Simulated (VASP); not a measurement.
A run of VASP 6.6.1:

The input INCAR:

```
ALGO = Normal ; EDIFF = 1E-6
EDIFFG = -0.08 ; ENCUT = 600
GGA = PE ; IBRION = 2
ISIF = 3 ; ISMEAR = 0
LASPH = T ; LCHARG = F
LREAL = F ; LWAVE = F
NELM = 80 ; NSW = 36
PREC = Accurate ; SIGMA = 0.2
```

The input KPOINTS:

```
k-points
0
Gamma
  7 7 5
```

File POSCAR:

```
GaMo
1.0
    2.9500000000      0.0000000000      0.0000000000
    0.0000000000      2.9500000000      0.0000000000
    0.0000000000      0.0000000000      4.0000000000
Ga Mo
1 1
Direct
    0.5000000000      0.5000000000      0.5000000000
    0.0000000000      0.0000000000      0.0000000000
```

Potentials or basis: VASP PAW PBE potentials, release 64 (Ga_d, Mo_sv).

Command:

```sh
$ cat potpaw_PBE.64/Ga_d/POTCAR potpaw_PBE.64/Mo_sv/POTCAR > POTCAR
$ mpirun -np 1 vasp_std > vasp.out
```

Hardware: 1 thread of Intel Xeon 8481C, on a shared host.

How long does it take, and how much memory?

It took 51 s on 1 thread of Intel Xeon 8481C, on a shared host, peak memory 0.17 GiB. Counts: scf iterations 66, k points 30, ion steps 8.
